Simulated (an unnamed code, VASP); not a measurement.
**Two plane-wave programs on Si3Ge**

```
Si Ge
1.0
     3.57972    0.00000    0.00000
     0.00000    3.57972    0.00000
     0.00000    0.00000    5.06248
Si Ge
3 1
Cartesian
  0.0000 0.0000 0.0000
  1.7899 0.0000 3.7969
  0.0000 1.7899 1.2656
  1.7899 1.7899 2.5312
```

Alike in both runs: task relaxation of cell and atoms; functional PBE; k mesh 6 × 6 × 4; occupations gaussian, width 0.1 eV; no spin polarisation.

|  | VASP | unnamed code |
| --- | --- | --- |
| version | VASP 6.6.1 | unnamed code |
| potentials or method | VASP PAW PBE potentials, release 64 (Si, Ge_d), cutoff 600 eV | scalar-relativistic, plane waves, PAW |
| valence electrons in the cell | 26 | 26 |

The unnamed code gave:

```
gap on the k mesh at the Fermi level, each at its own relaxed structure (eV) : 0.39
relaxed volume (Å³/atom)                                                     : 21.17
relaxed cell length with the largest relative difference (Å)                 : 3.916
```

Problem. What did VASP give for the same quantities?

Solution. gap on the k mesh at the Fermi level, each at its own relaxed structure (eV): 0.40; relaxed volume (Å³/atom): 21.21; relaxed cell length with the largest relative difference (Å): 3.919.

Noted on VASP's run: the volume moved by over 15 %.

Run times:

- unnamed code: 32 s of wall time on 1 thread of an Intel Xeon Platinum 8259CL (Skylake/Cascade Lake), started by `dft run input.yaml --threads 1 --pin off --max-ram 2560MiB --backend cpu --events-out ev --progress --plain --runs-dir out`.

Each run was timed once on a host shared with other jobs, which can slow it. The unnamed code's time covers its whole relaxation, of 8 steps. The unnamed code was a development build.
